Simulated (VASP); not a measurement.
A run of VASP 6.6.1 is set up as follows.

File INCAR:

```
ALGO = Normal
EDIFF = 1E-8
ENCUT = 600
GGA = PS
IBRION = 6
ISIF = 3
ISMEAR = -1
LASPH = T
LCHARG = F
LREAL = F
LWAVE = F
NELM = 80
NFREE = 2
NSW = 1
POTIM = 0.015
PREC = Accurate
SIGMA = 0.1
```

Contents of KPOINTS:

```
k-points
0
Gamma
  19 19 19
```

The input POSCAR:

```
Pt
1.0
   -1.5842200000      1.5842200000      1.5842200000
    1.5842200000     -1.5842200000      1.5842200000
    1.5842200000      1.5842200000     -1.5842200000
Pt
1
Direct
    0.0000000000      0.0000000000      0.0000000000
```

Potentials or basis: VASP PAW PBE potentials, release 64 (Pt).

Launch:

```console
$ cat potpaw_PBE.64/Pt/POTCAR > POTCAR
$ mpirun -np 1 vasp_std > vasp.out
```

(1) What does it give for the elastic constants C11, C12, C44?

(2) Predict the Voigt bulk modulus.

## Answers

(1) 147, 250, 136 GPa.

(2) 216 GPa.

Pressure term: the cell is under a tension of 10.9 GPa (a pressure of −10.9 GPa), the mean of the first three numbers on the first "in kB" line of OUTCAR. VASP's IBRION = 6 tables leave the pressure out of the nine constants of the upper-left block (C11, C12, …, C33). This is a convention, and it matters only for a stressed cell: the moduli and the test of stability need the slopes of stress against strain, which include it. So 10.9 GPa was taken from those nine, and the others, such as C44, are unchanged. That makes C11 147 GPa in place of 158, and the Voigt bulk modulus 216 GPa in place of 226.

Caveat: the cell is under stress, which shifts elastic constants; the elastic tensor has a negative eigenvalue, so either the cell is unstable as it stands or the mesh is too thin; the PAW data sets were made with another functional, which shifts forces and pressure a little.

Run time: the PBEsol elastic-constant run behind this needed 16 min (wall time) on one MPI rank of AMD EPYC 9R45 (Zen 5). The host was shared with other jobs, which can slow a run.
